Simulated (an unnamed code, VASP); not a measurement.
Two plane-wave programs on Zn15O16

```
Zn O
1.0
     6.55884    0.00000    0.00000
    -3.27942    5.68012    0.00000
     0.00000    0.00000   10.58634
Zn O
15 16
Cartesian
  1.6749 0.9637 2.6406
  -0.0048 1.9012 0.0408
  1.6036 0.9229 7.9493
  -0.0039 1.8442 5.2310
  -0.0050 3.7809 2.6963
  -1.6329 4.7211 0.0410
  -0.0046 3.7810 7.8876
  -1.6822 4.7489 5.2309
  4.8755 0.9634 2.6407
  3.2748 1.8877 -0.2319
  4.9454 0.9232 7.9487
  3.2746 3.7353 2.6404
  1.6232 4.7211 0.0407
  3.2749 3.8174 7.9494
  1.6722 4.7492 5.2312
  1.5386 0.8846 4.5603
  -0.0044 1.9150 2.0150
  1.5548 0.8947 9.9885
  -0.0047 1.8757 7.2307
  -0.0048 3.7807 4.6999
  -1.6209 4.7142 2.0152
  -0.0049 3.7813 9.8810
  -1.6546 4.7339 7.2305
  5.0122 0.8847 4.5602
  3.2754 1.8875 1.8468
  4.9947 0.8947 9.9882
  3.2744 1.8879 8.1223
  3.2743 3.8928 4.5600
  1.6112 4.7138 2.0150
  3.2746 3.8739 9.9882
  1.6455 4.7338 7.2307
```

Alike in both runs: functional PBE; k mesh 1 × 1 × 1; occupations fermi-dirac, width 0.01 eV; no spin polarisation.

The unnamed code relaxed the structure, and its values are those at the end. VASP's run is a single point on that final structure, the one shown.

|  | VASP | unnamed code |
| --- | --- | --- |
| version | VASP 6.6.1 | unnamed code |
| potentials or method | VASP PAW PBE potentials, release 64 (Zn, O), cutoff 520 eV | plane-wave PAW DFT |
| valence electrons in the cell | 276 | 276 |

|  | VASP | unnamed code | unnamed code less VASP |
| --- | --- | --- | --- |
| rms of the force components (eV/Å) | 0.018 | 0.003 | -0.0144 |

The functional is the same, so the differences come from potentials, cutoffs and numerics.

Run times:

- unnamed code: 22 s of wall time on 1 NVIDIA H100 GPU, with 2 threads of an AMD EPYC 7R13 (Zen 3).

Each run was timed once on a shared host, so it is rough. The unnamed code's time covers its whole relaxation, of 8 steps. The unnamed code was a development build.
